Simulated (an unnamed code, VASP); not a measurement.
**Two plane-wave programs on SrCl2**

The input POSCAR:

```
SrCl2
1.0
    3.5500426136      3.5500426136      0.0000000000
   -3.5500426136      3.5500426136      0.0000000000
    0.0000000000      0.0000000000      7.1000852273
Sr Cl
2 4
Direct
    0.0000000000      0.0000000000      0.0000000000
    0.5000000000      0.5000000000      0.5000000000
    0.0000000000      0.5000000000      0.7500000000
    0.5000000000      0.0000000000      0.7500000000
    0.5000000000      0.0000000000      0.2500000000
    0.0000000000      0.5000000000      0.2500000000
```

INCAR.step1

```
SYSTEM = SrCl2
  ALGO = Normal
  EDIFF = 1E-4
  ENCUT = 520
  GGA = PE
  ISMEAR = 0
  LASPH = .True.
  LCHARG = .False.
  LREAL = .False.
  LWAVE = .True.
  NBANDS = 33
  NELM = 60
  PREC = Accurate
  SIGMA = 0.02
```

File INCAR.step2:

```
SYSTEM = SrCl2
  ALGO = Normal
  EDIFF = 1E-6
  ENCUT = 520
  ISIF = 2
  ISMEAR = 0
  ISTART = 1
  LASPH = .True.
  LCHARG = .False.
  LMIXTAU = .True.
  LREAL = .False.
  LWAVE = .False.
  METAGGA = R2SCAN
  NBANDS = 33
  NELM = 60
  PREC = Accurate
  SIGMA = 0.02
```

Contents of KPOINTS:

```
k-points
0
Gamma
  6 6 4
  0 0 0
```

Input for the unnamed code:

```yaml
crystal:
  lattice:
    - [3.5500426136, 3.5500426136, 0.0]
    - [-3.5500426136, 3.5500426136, 0.0]
    - [0.0, 0.0, 7.1000852273]
  atoms:
    - { symbol: Sr, position: [0.0, 0.0, 0.0] }
    - { symbol: Sr, position: [0.5, 0.5, 0.5] }
    - { symbol: Cl, position: [0.0, 0.5, 0.75] }
    - { symbol: Cl, position: [0.5, 0.0, 0.75] }
    - { symbol: Cl, position: [0.5, 0.0, 0.25] }
    - { symbol: Cl, position: [0.0, 0.5, 0.25] }
basis:
  ecutwfc: 500
kpoints:
  mp_grid: { grid: [6, 6, 4] }
  band_path: { path: [VBM, CBM], npoints: 2 }
hamiltonian:
  xc: r2scan
scf:
  occupations: { method: gaussian, width: 0.02 }
output:
  forces: true
  stress: true
  eigenvalues: true
checkpoint:
  read: start.run
  write: ck
  compress: false
  write_wavefunctions: false
  write_every: 100000
```

Alike in both runs: task single point; functional r2SCAN; k mesh 6 × 6 × 4; occupations gaussian, width 0.02 eV; no spin polarisation.

|  | VASP | unnamed code |
| --- | --- | --- |
| version | VASP 6.6.1 | unnamed code |
| potentials or method | VASP PAW PBE potentials, release 64 (Sr_sv, Cl) | scalar-relativistic, plane waves, PAW |
| plane-wave cutoff (eV) | 520 | 500 |
| valence electrons in the cell | 48 | 48 |

```csv
,VASP,unnamed code,unnamed code less VASP
gap on the k mesh at the Fermi level (eV),5.77,5.77,-0.001
least direct gap on the mesh (eV),5.77,5.77,-0.001
pressure (GPa),-1.5,-1.5,-0.02
```

VASP's potentials were made for PBE, not for r2SCAN.

Cost of the runs:

|  | unnamed code | VASP |
| --- | --- | --- |
| wall time | 49 s | not given |
| run on | 1 thread | 1 core |
| processor | Arm Neoverse V2 | Intel Xeon Platinum 8259CL (Skylake/Cascade Lake) |
| launch command | `dft run input.yaml --threads 1 --pin off --max-ram 2560MiB --backend cpu --events-out ev --progress --plain --runs-dir out` | `mpirun -np 1 vasp_std > vasp.out` |

Each run was timed once on a shared host, so it is rough. A time includes anything else that the run computed. The unnamed code was a development build. These times show the scale of the cost.
